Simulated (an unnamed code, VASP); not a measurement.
**Two plane-wave programs on SnO**

POSCAR

```
SnO
1.0
    3.7926486997      0.0000000000      0.0000000000
    0.0000000000      3.7926486997      0.0000000000
    0.0000000000      0.0000000000      4.7582138802
Sn O
2 2
Direct
    0.5000000000      0.0000000000      0.2410340763
    0.0000000000      0.5000000000      0.7589659237
    0.0000000000      0.0000000000      0.0000000000
    0.5000000000      0.5000000000      0.0000000000
```

Contents of INCAR.step1:

```
SYSTEM = SnO
PREC = Accurate
ENCUT = 520
EDIFF = 1E-5
ISMEAR = 0
SIGMA = 0.01
LREAL = .False.
LASPH = .True.
NELM = 80
ALGO = Normal
ISIF = 2
LWAVE = .True.
GGA = PE
NBANDS = 28
KPAR = 4
```

Contents of INCAR.step2:

```
SYSTEM = SnO
PREC = Accurate
ENCUT = 520
EDIFF = 1E-6
ISMEAR = 0
SIGMA = 0.01
LREAL = .False.
LASPH = .True.
NELM = 80
ALGO = Normal
ISIF = 2
LWAVE = .False.
LCHARG = .True.
GGA = PE
LHFCALC = .True.
AEXX = 0.25
PRECFOCK = Normal
LVHAR = .True.
ISTART = 1
NBANDS = 28
KPAR = 4
```

Contents of KPOINTS:

```
Automatic mesh
0
Gamma
  4 4 4
  0 0 0
```

Input for the unnamed code:

```yaml
crystal:
  lattice:
    - [3.7926486997, 0.0, 0.0]
    - [0.0, 3.7926486997, 0.0]
    - [0.0, 0.0, 4.7582138802]
  atoms:
    - { symbol: Sn, position: [0.5, 0.0, 0.2410340763] }
    - { symbol: Sn, position: [0.0, 0.5, 0.7589659237] }
    - { symbol: O, position: [0.0, 0.0, 0.0] }
    - { symbol: O, position: [0.5, 0.5, 0.0] }
kpoints:
  mp_grid: { grid: [4, 4, 4] }
  band_path:
    path:
      - [0.0, 0.0, 0.0]
      - [0.0, 0.5, 0.0]
      - [0.5, 0.5, 0.0]
      - [0.0, 0.0, 0.5]
      - [0.0, 0.5, 0.5]
      - [0.5, 0.5, 0.5]
      - [0.05, 0.05, 0.0]
    npoints: 1
hamiltonian:
  xc: pbe0
scf:
  occupations: { method: fixed }
  n_extra_bands: 5
output:
  forces: true
  stress: true
  eigenvalues: true
  write_density: true
  write_potential: true
  elf: true
  volumetric_format: npy
```

Alike in both runs: task single point; functional PBE0; k mesh 4 × 4 × 4; no spin polarisation.

|  | VASP | unnamed code |
| --- | --- | --- |
| version | VASP 6.6.1 | unnamed code |
| potentials or method | VASP PAW PBE potentials, release 64 (Sn_d, O) | plane waves, PAW |
| plane-wave cutoff (eV) | 520 | 420 |
| occupations | gaussian, width 0.01 eV | fixed |
| valence electrons in the cell | 40 | 40 |

The unnamed code gave:

```
gap on the k mesh at the Fermi level (eV)                     : 0.86
pressure (GPa)                                                : 0.8
traceless stress, the component that is largest in VASP (GPa) : 0.20
rms of the force components (eV/Å)                            : 0.075
```

Task: What did VASP give for the same quantities?

Result: gap on the k mesh at the Fermi level (eV): 0.92; pressure (GPa): 1.1; traceless stress, the component that is largest in VASP (GPa): 0.22; rms of the force components (eV/Å): 0.026.

Atom by atom the forces differ by 0.049 eV/Å (rms over components). The unnamed code's warnings: metallic iterate, metallic semilocal start, stress exchange threshold loose, stress scf threshold loose.

Cost of the runs:

- unnamed code: 18 s of wall time on 4 threads of an AMD EPYC 9R45 (Zen 5), started by `dft run input.yaml --threads 4 --pin off --max-ram 9216MiB --backend cpu --events-out ev --progress --plain --runs-dir out`.

Each run was timed once on a shared host, so it is rough. A time includes anything else that the run computed. The unnamed code was a development build. These times show the scale of the cost.
